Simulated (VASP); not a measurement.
# GaN (P1) in VASP: single point with r2SCAN

Aim: the single point of GaN with r2SCAN.

All numbers are computed with VASP 6.6.1; they aren't measurements. Logs are shortened: lines on timing, memory, paths and dates and some standing lists are left out, and cuts for length are marked.

### Step 1. The cell of the first run

The typed cell holds 4 atoms: a = 3.127 Å, b = 3.221 Å, c = 5.144 Å, α = 88.18°, β = 90.22°, γ = 119.79°.

### Step 2. Single point, r2SCAN

The input, POSCAR:

```
GaN
1.0
    3.1273200000     -0.0205600000     -0.0059100000
   -1.5814700000      2.8051100000      0.0505700000
   -0.0096100000      0.0893200000      5.1431400000
Ga N
2 2
Direct
    0.3255800000      0.6624100000      0.0032900000
    0.6663600000      0.3282900000      0.4966200000
    0.3404400000      0.6682900000      0.3748800000
    0.6702001935      0.3302015147      0.8708862264
```

The input, INCAR.step1:

```
SYSTEM = GaN
PREC = Accurate
ENCUT = 1460
ISMEAR = 0
SIGMA = 0.01
LREAL = .FALSE.
LASPH = .TRUE.
NELM = 120
NBANDS = 26
GGA = PE
ALGO = Normal
EDIFF = 1E-5
LWAVE = .TRUE.
LCHARG = .FALSE.
GGA_COMPAT = .FALSE.
```

The input, INCAR.step2:

```
SYSTEM = GaN
PREC = Accurate
ENCUT = 1460
EDIFF = 1E-6
ISMEAR = 0
SIGMA = 0.01
LREAL = .FALSE.
LASPH = .TRUE.
NELM = 120
ALGO = Normal
ISIF = 2
LWAVE = .FALSE.
LCHARG = .TRUE.
METAGGA = R2SCAN
LMIXTAU = .TRUE.
LELF = .TRUE.
LVHAR = .TRUE.
NBANDS = 26
ISTART = 1
GGA_COMPAT = .FALSE.
```

The input, KPOINTS:

```
regular mesh
0
G
  6 6 4
  0 0 0
```

Potentials or basis: VASP PAW PBE potentials, release 64 (Ga_d, N_h).

On the command line:

```console
$ cat potpaw_PBE.64/Ga_d/POTCAR potpaw_PBE.64/N_h/POTCAR > POTCAR
$ cp INCAR.step1 INCAR
$ mpirun -np 1 vasp_std > vasp.out
$ cp INCAR.step2 INCAR
$ mpirun -np 1 vasp_std > vasp.out
```

OUTCAR:

```text
SYSTEM = GaN
   PREC = Accurate
   ENCUT = 1460
   EDIFF = 1E-6
   ISMEAR = 0
   LREAL = .FALSE.
   LASPH = .TRUE.
   NELM = 120
   ISIF = 2
   METAGGA = R2SCAN
   ISTART = 1

 ion  position               nearest neighbor table
   1  0.326  0.662  0.003-   3 1.91   4 1.91   4 1.96   4 1.99
   2  0.666  0.328  0.497-   3 1.92   4 1.93   3 1.93   3 1.97
   3  0.340  0.668  0.375-   1 1.91   2 1.92   2 1.93   2 1.97
   4  0.670  0.330  0.871-   1 1.91   2 1.93   1 1.96   1 1.99

  LATTYP: Found a triclinic cell.
 ALAT       =     3.2205972735
 B/A-ratio  =     0.9710599935
 C/A-ratio  =     1.5971958254
 COS(alpha) =     0.0038717992
 COS(beta)  =     0.0317410827
 COS(gamma) =     0.4967928886

  Lattice vectors:

 A1 = (  -1.5814700000,   2.8051100000,   0.0505700000)
 A2 = (  -3.1273200000,   0.0205600000,   0.0059100000)
 A3 = (  -0.0096100000,   0.0893200000,   5.1431400000)

Analysis of symmetry for initial positions (statically):
=====================================================================
 Subroutine PRICEL returns:
 Original cell was already a primitive cell.

 Routine SETGRP: Setting up the symmetry group for a
 triclinic supercell.

 Subroutine GETGRP returns: Found  1 space group operations
 (whereof  1 operations were pure point group operations)
 out of a pool of  2 trial point group operations.

The static configuration has the point symmetry C_1 .

Analysis of symmetry for dynamics (positions and initial velocities):
=====================================================================
 Subroutine PRICEL returns:
 Original cell was already a primitive cell.

 Routine SETGRP: Setting up the symmetry group for a
 triclinic supercell.

 Subroutine GETGRP returns: Found  1 space group operations
 (whereof  1 operations were pure point group operations)
 out of a pool of  2 trial point group operations.

The dynamic configuration has the point symmetry C_1 .

 Subroutine INISYM returns: Found  1 space group operations
 (whereof  1 operations are pure point group operations),
 and found     1 'primitive' translations

----------------------------------------------------------------------------------------

                                     Primitive cell

  volume of cell :      44.9374

  direct lattice vectors                    reciprocal lattice vectors
     3.127320000 -0.020560000 -0.005910000     0.320947690  0.180990325 -0.002543533
    -1.581470000  2.805110000  0.050570000     0.002341370  0.357924263 -0.006211632
    -0.009610000  0.089320000  5.143140000     0.000345781 -0.003311319  0.194491904

  length of vectors
     3.127393167  3.220597273  5.143924521     0.368471690  0.357985816  0.194520397

  position of ions in fractional coordinates (direct lattice)
     0.325580000  0.662410000  0.003290000
     0.666360000  0.328290000  0.496620000
     0.340440000  0.668290000  0.374880000
     0.670200194  0.330201515  0.870886226

  ion indices of the primitive-cell ions
   primitive index   ion index
                 1           1
                 2           2
                 3           3
                 4           4

----------------------------------------------------------------------------------------

 KPOINTS: regular mesh

Automatic generation of k-mesh.
 Grid dimensions read from file:
 generate k-points for:    6    6    4

 Generating k-lattice:

  Cartesian coordinates                     Fractional coordinates (reciprocal lattice)
     0.053491282  0.030165054 -0.000423922     0.166666667 -0.000000000 -0.000000000
     0.000390228  0.059654044 -0.001035272    -0.000000000  0.166666667  0.000000000
     0.000086445 -0.000827830  0.048622976     0.000000000 -0.000000000  0.250000000

  Length of vectors
     0.061411948  0.059664303  0.048630099

  Shift w.r.t. Gamma in fractional coordinates (k-lattice)
     0.000000000  0.000000000  0.000000000

 Subroutine IBZKPT returns following result:
 ===========================================

 Found     76 irreducible k-points:

 Following reciprocal coordinates:
            Coordinates               Weight
  0.000000  0.000000  0.000000      1.000000
  0.166667 -0.000000 -0.000000      2.000000
  0.333333 -0.000000  0.000000      2.000000
  0.500000 -0.000000 -0.000000      1.000000
 -0.000000  0.166667  0.000000      2.000000
  0.166667  0.166667 -0.000000      2.000000
[... 16 lines left out ...]
  0.333333  0.000000  0.250000      2.000000
  0.500000 -0.000000  0.250000      2.000000
 [... further k-points ...]
   k-points           NKPTS =     76   k-points in BZ     NKDIM =     76   number of bands    NBANDS=     26
   number of dos      NEDOS =    301   number of ions     NIONS =      4
   total plane-waves  NPLWV = 102400
   dimension x,y,z NGX =    40 NGY =   40 NGZ =   64
   dimension x,y,z NGXF=    80 NGYF=   80 NGZF=  128
   ions per type =               2   2
   NGX,Y,Z   is equivalent  to a cutoff of  21.26, 20.65, 20.68 a.u.
   NGXF,Y,Z  is equivalent  to a cutoff of  42.53, 41.30, 41.37 a.u.
 SYSTEM =  GaN
   PREC   = accura    normal or accurate (medium, high low for compatibility)
   ISTART =      1    job   : 0-new  1-cont  2-samecut
   ICHARG =      0    charge: 1-file 2-atom 10-const
   ISPIN  =      1    spin polarized calculation?
   LNONCOLLINEAR =      F non collinear calculations
   LSORBIT =      F    spin-orbit coupling
   LASPH  =      T    aspherical Exc in radial PAW
   ENCUT  = 1460.0 eV 107.31 Ry   10.36 a.u.   9.74 10.03 16.03*2*pi/ulx,y,z
   NELM   =    120;   NELMIN=  2; NELMDL=  0     # of ELM steps
   EDIFF  = 0.1E-05   stopping-criterion for ELM
   LREAL  =      F    real-space projection
[... 7 lines left out ...]
   TEBEG  =    0.0;   TEEND  =   0.0 temperature during run
   PSTRESS=    0.0 pullay stress
   NELECT =      36.0000    total number of electrons
   NUPDOWN=      -1.0000    fix difference up-down
   EMIN   =  10.00;   EMAX   =-10.00  energy-range for DOS
   EFERMI =   0.00;   METHOD = LEGACY
   ISMEAR =     0;   SIGMA  =   0.01  broadening in eV -4-tet -1-fermi 0-gaus
   EFERMI_NEDOS =   21; number of points for ismear=-14 and -15
   IALGO  =     38    algorithm
   IMIX   =      4    mixing-type and parameters
     AMIX     =   0.40;   BMIX     =  1.00
     AMIX_MAG =   1.60;   BMIX_MAG =  1.00
  volume/ion in A,a.u.               =      11.23        75.81
  Fermi-wavevector in a.u.,A,eV,Ry     =   1.520453  2.873240 31.453640  2.311777
  Thomas-Fermi vector in A             =   2.629302
   LORBIT       =      0    0 simple, 1 ext, 2 COOP (PROOUT), +10 PAW based schemes
   METAGGA = R2SCAN    functional components
   LHFCALC =     F    Hartree Fock is set to
   AEXX    =    0.0000 exact exchange contribution
   IVDW    =     0    specifies the selected vdW correction
   LEPSILON=     F    determine dielectric tensor
   LRPA    =     F    only Hartree local field effects (RPA)
 non-spin polarized calculation
 Gauss-broadening in eV      SIGMA  =   0.01
  energy-cutoff  :     1460.00
  volume of cell :       44.94
 maximum number of plane-waves:      5734
   NGX = 19   NGY = 21   NGZ = 33

 number of electron      36.0000002 magnetization

 Free energy of the ion-electron system (eV)
  ---------------------------------------------------
  ext. energy  EPLUGINS =         0.00000000
  ---------------------------------------------------
  free energy    TOTEN  =       -43.74511234 eV

  energy without entropy =      -43.74511234  energy(sigma->0) =      -43.74511234

 E-fermi :   5.7844     XC(G=0): -12.7278

 val. band max:        5.6572567060   @ k =   0.0000   0.0000   0.0000
 cond. band min:       7.9377442002   @ k =   0.0000   0.0000   0.0000
 fundamental gap:      2.2804874942
 Fermi energy:         5.7843928447

 k-point     1 :       0.0000    0.0000    0.0000
  band No.  band energies     occupation
      1     -11.4062      2.00000
      2     -10.3118      2.00000
      3      -8.3251      2.00000
      4      -8.3155      2.00000
      5      -8.3063      2.00000
      6      -8.2072      2.00000
[... 18 lines left out ...]
     25      17.9501      0.00000
     26      18.3631      0.00000

 k-point     2 :       0.1667   -0.0000   -0.0000
  band No.  band energies     occupation
      1     -11.1368      2.00000
      2     -10.2368      2.00000
      3      -8.2830      2.00000
      4      -8.2720      2.00000
      5      -8.2307      2.00000
      6      -8.1574      2.00000
[... 18 lines left out ...]
     25      18.0428      0.00000
     26      18.4870      0.00000

 k-point     3 :       0.3333   -0.0000    0.0000
  band No.  band energies     occupation
      1     -10.6188      2.00000
      2     -10.1205      2.00000
      3      -8.2308      2.00000
      4      -8.2183      2.00000
      5      -8.1398      2.00000
      6      -8.0545      2.00000
[... 18 lines left out ...]
     25      18.0992      0.00000
     26      19.6672      0.00000

 k-point     4 :       0.5000   -0.0000   -0.0000
  band No.  band energies     occupation
      1     -10.4007      2.00000
      2     -10.0757      2.00000
      3      -8.2322      2.00000
      4      -8.2145      2.00000
      5      -8.1096      2.00000
      6      -8.0494      2.00000
[... 18 lines left out ...]
     25      19.0205      0.00000
     26      20.0041      0.00000
[... 496 lines left out ...]
      1     -10.9858      2.00000
      2     -10.3021      2.00000
      3      -8.2722      2.00000
      4      -8.2592      2.00000
      5      -8.2244      2.00000
      6      -8.1691      2.00000
[... 18 lines left out ...]
     25      17.3579      0.00000
     26      18.1316      0.00000

 k-point    23 :       0.3333    0.0000    0.2500
  band No.  band energies     occupation
      1     -10.5361      2.00000
      2     -10.1348      2.00000
      3      -8.2286      2.00000
      4      -8.2006      2.00000
      5      -8.1816      2.00000
      6      -8.0594      2.00000
[... 18 lines left out ...]
     25      17.4708      0.00000
     26      19.3243      0.00000

 k-point    24 :       0.5000   -0.0000    0.2500
  band No.  band energies     occupation
      1     -10.3589      2.00000
      2     -10.0665      2.00000
      3      -8.2476      2.00000
      4      -8.1851      2.00000
      5      -8.1516      2.00000
      6      -8.0601      2.00000
[... 18 lines left out ...]
     25      17.2203      0.00000
     26      19.8489      0.00000

 [... further k-points ...]
[... 5 lines left out ...]
  --------------------------------------------------------------------------------------
  -------------------------------------------------------------------------------------
  Total        1.9863031     -0.6767670      1.9747460      0.6982763     -1.0117465      0.3929145
  in kB       70.8187265    -24.1291369     70.4066737     24.8960194    -36.0723367     14.0087921
  external PRESSURE =      39.0320878 kB  Pullay stress =       0.0000000 kB

 VOLUME and BASIS-vectors are now :
 -----------------------------------------------------------------------------
  energy-cutoff  :     1460.00
  volume of cell :       44.94
      direct lattice vectors                 reciprocal lattice vectors
     3.127320000 -0.020560000 -0.005910000     0.320947690  0.180990325 -0.002543533
    -1.581470000  2.805110000  0.050570000     0.002341370  0.357924263 -0.006211632
    -0.009610000  0.089320000  5.143140000     0.000345781 -0.003311319  0.194491904

 POSITION                                       TOTAL-FORCE (eV/Angst)
 -----------------------------------------------------------------------------------
     -0.02942      1.85173      0.04849         0.547565      0.136635     -0.819763
      1.55997      0.95155      2.56685         0.068127     -0.229700      0.193039
      0.00418      1.90111      1.95984        -0.086964      0.251487      0.092635
      1.56536      0.99026      4.49183        -0.528728     -0.158421      0.534090
 -----------------------------------------------------------------------------------
    total drift:                                0.000197     -0.000794      0.004737

  FREE ENERGIE OF THE ION-ELECTRON SYSTEM (eV)
  ---------------------------------------------------
  free  energy   TOTEN  =       -43.7451123371 eV

  energy  without entropy=      -43.7451123371  energy(sigma->0) =      -43.74511234
```

Run time: 9.8 min. Hardware: 1 thread of AMD EPYC 9R45 (Zen 5), shared host; peak memory 0.55 GiB.

Results:

| Item | Value |
| --- | --- |
| Free energy | -43.7451 eV |
| Pressure | 3.9 GPa |
| Largest force | 0.995 eV/Å |
| Band gap on the k mesh | 2.28 eV |

Forces on the atoms (eV/Å):
```
Ga   0.548  0.137 -0.820
Ga   0.068 -0.230  0.193
N   -0.087  0.251  0.093
N   -0.529 -0.158  0.534
```

Levels at points of the mesh, in eV from the valence-band top:
| k point | band 15 | band 16 | band 17 | band 18 | band 19 | band 20 | band 21 | band 22 |
| --- | --- | --- | --- | --- | --- | --- | --- | --- |
| (0.00, 0.00, 0.00) | -1.15 | -0.29 | -0.08 | 0.00 | 2.28 | 4.72 | 9.86 | 10.25 |
| (0.50, 0.00, 0.00) | -4.43 | -3.19 | -2.47 | -1.22 | 5.16 | 5.84 | 6.50 | 9.47 |
| (0.00, 0.50, 0.00) | -4.56 | -2.79 | -2.48 | -0.91 | 5.85 | 6.31 | 6.45 | 9.19 |
| (0.50, 0.50, 0.00) | -4.54 | -3.06 | -2.42 | -1.12 | 5.39 | 5.99 | 6.46 | 9.38 |
| (0.00, 0.00, 0.50) | -0.90 | -0.74 | -0.67 | -0.41 | 4.58 | 4.76 | 9.07 | 9.27 |
| (0.50, 0.00, 0.50) | -2.46 | -2.17 | -2.13 | -2.00 | 4.63 | 4.74 | 8.08 | 8.65 |
| (0.00, 0.50, 0.50) | -2.36 | -2.10 | -1.94 | -1.75 | 4.77 | 5.02 | 8.41 | 8.72 |
| (0.50, 0.50, 0.50) | -2.31 | -2.21 | -2.14 | -1.90 | 4.73 | 4.82 | 8.16 | 8.65 |

Caveat: the stress differs along the axes, from -2 to 7 GPa; the PAW data sets were made with another functional, which shifts forces and pressure a little. r2SCAN opens gaps a little over a GGA but as a rule still falls short of measured ones.
